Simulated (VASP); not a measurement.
Write the native input for VASP 6.6.1 that does the following.

```
Task                   : relaxation of cell and atoms
Functional             : PBE
Potentials or basis    : VASP PAW PBE potentials, release 64 (Sc_sv, Ge_d, Se)
Cutoff                 : 600 eV
k mesh                 : 4 × 4 × 4
Occupations            : gaussian, width 0.1 eV
Spin                   : no spin polarisation
Dipole correction      : no
Further INCAR settings : ALGO = Normal; EDIFF = 1e-07; IBRION = 2; EDIFFG = -0.04; NSW = 90; ISIF = 3
```

The structure of Sc2GeSe lies in POSCAR:

```
Sc2GeSe
1.0
    3.8920991558      0.0000000000      0.0000000000
    0.0000000000      3.8920991558      0.0000000000
    0.0000000000      0.0000000000      5.4806133046
Sc Ge Se
2 1 1
Direct
    0.5000000000      0.5000000000      0.0000000000
    0.0000000000      0.0000000000      0.5000000000
    0.5000000000      0.5000000000      0.5000000000
    0.0000000000      0.0000000000      0.0000000000
```

One way to write it, as run:

INCAR

```
SYSTEM = Sc2GeSe
PREC     = Accurate       ! precision mode
ENCUT    = 600            ! plane-wave cutoff, eV
EDIFF    = 1E-7           ! SCF threshold, eV
ISMEAR   = 0              ! smearing method
SIGMA    = 0.1            ! smearing width, eV
LREAL    = .FALSE.        ! projectors in reciprocal space
LASPH    = .TRUE.         ! aspherical terms in the spheres
NELM     = 60             ! most SCF steps
ALGO     = Normal         ! electronic algorithm
ISIF     = 3              ! what is computed and relaxed
LWAVE    = .FALSE.        ! write WAVECAR
LCHARG   = .FALSE.        ! write CHGCAR
GGA      = PE             ! functional
IBRION   = 2              ! ionic algorithm
NSW      = 90             ! ionic steps
EDIFFG   = -0.04          ! ionic threshold
```

KPOINTS

```
regular mesh
0
G
  4 4 4
  0 0 0
```

Potentials or basis: VASP PAW PBE potentials, release 64 (Sc_sv, Ge_d, Se).

Run with:

```bash
$ cat potpaw_PBE.64/Sc_sv/POTCAR potpaw_PBE.64/Ge_d/POTCAR potpaw_PBE.64/Se/POTCAR > POTCAR
$ mpirun -np 1 vasp_std > vasp.out
```

Results of the run:

- Relaxed volume: 20.82 Å³/atom
- Relaxed cell: a = 3.894 Å, b = 3.894 Å, c = 5.493 Å, α = 90.00°, β = 90.00°, γ = 90.00°
- Space group after relaxing (to 0.1 Å): P4/mmm (No. 123)
- Energy gained by relaxing: 0.0 meV/atom
- Ionic steps: 2
- Pressure after relaxing: -0.1 GPa
- Band gap on the k mesh: zero (bands 21 and 22 overlap by 1.48 eV)

Caveat: the k points lie up to 0.40 Å⁻¹ apart in the final cell, too coarse for converged energies and pressures of a metal.

It took 48 s on 1 thread of Intel(R) Xeon(R) 6975P-C (Granite Rapids), with other jobs on the host, peak memory 0.24 GiB.
